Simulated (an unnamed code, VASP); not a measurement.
## One calculation of GeBiO4, two programs

INCAR

```
SYSTEM = GeBiO4
ALGO = Normal ; EDIFF = 1E-6
EDIFFG = -0.01 ; ENCUT = 600
GGA = PE ; IBRION = 2
ISIF = 3 ; ISMEAR = 0
LASPH = .TRUE. ; LCHARG = .FALSE.
LREAL = .FALSE. ; LWAVE = .FALSE.
NELM = 60 ; NSW = 100
PREC = Accurate ; SIGMA = 0.1
```

Contents of KPOINTS:

```
k-points
0
G
  10 10 8
  0 0 0
```

The input POSCAR:

```
GeBiO4
1.0
    2.6595389096     -2.9359471667      0.0000000000
    2.6595389096      2.9359471667      0.0000000000
    0.0000000000      0.0000000000      4.7596892809
Ge Bi O
1 1 4
Direct
    0.0000000000      0.0000000000      0.5000000000
    0.5000000000      0.5000000000      0.0000000000
    0.1453234269      0.8546765731      0.0000000000
    0.8546765731      0.1453234269      0.0000000000
    0.0000000000      0.5000000000      0.5000000000
    0.5000000000      0.0000000000      0.5000000000
```

Input for the unnamed code:

```yaml
crystal:
  lattice:
    - [2.6595389096, -2.9359471667, 0.0]
    - [2.6595389096, 2.9359471667, 0.0]
    - [0.0, 0.0, 4.7596892809]
  atoms:
    - { symbol: Ge, position: [0.0, 0.0, 0.5] }
    - { symbol: Bi, position: [0.5, 0.5, 0.0] }
    - { symbol: O, position: [0.1453234269, 0.8546765731, 0.0] }
    - { symbol: O, position: [0.8546765731, 0.1453234269, 0.0] }
    - { symbol: O, position: [0.0, 0.5, 0.5] }
    - { symbol: O, position: [0.5, 0.0, 0.5] }
basis:
  ecutwfc: 420
kpoints:
  mp_grid: { grid: [10, 10, 8] }
hamiltonian:
  xc: pbe
scf:
  occupations: { method: gaussian, width: 0.1 }
output:
  forces: true
  stress: true
  eigenvalues: true
  write_density: true
  write_potential: true
  elf: true
  volumetric_format: npy
relax:
  adjacent_minimum: "off"
  f_tol: 0.01
  max_steps: 80
  cell: { stress_tol: 0.05 }
```

Change from the starting cell: species swapped into the GdAlNi4 type (Cmmm, No. 65).

Alike in both runs: task relaxation of cell and atoms; functional PBE; k mesh 10 × 10 × 8; occupations gaussian, width 0.1 eV; no spin polarisation.

|  | VASP | unnamed code |
| --- | --- | --- |
| version | VASP 6.6.1 | unnamed code |
| potentials or method | VASP PAW PBE potentials, release 64 (Ge_d, Bi_d, O) | scalar-relativistic, plane waves, PAW |
| plane-wave cutoff (eV) | 600 | 420 |
| valence electrons in the cell | 53 | 53 |

|  | VASP | unnamed code | unnamed code less VASP |
| --- | --- | --- | --- |
| gap on the k mesh at the Fermi level, each at its own relaxed structure (eV) | none | none | - |
| relaxed volume (Å³/atom) | 12.33 | 12.39 | +0.067 |
| relaxed length of the cell vector where the two differ most in proportion (Å) | 4.750 | 4.795 | +0.0454 |

A gap of «none» marks a metal or a gap that the smearing closes.

Spin-orbit coupling is off throughout.

Run times:

- unnamed code: 243 s of wall time on 1 thread of an Arm Neoverse V1, started by `dft run input.yaml --threads 1 --pin off --max-ram 2560MiB --backend cpu --events-out ev --progress --plain --runs-dir out`.

Each time is that of a single run on a host shared with other jobs, which can slow it. The unnamed code's time covers its whole relaxation, of 10 steps. The unnamed code was a development build.
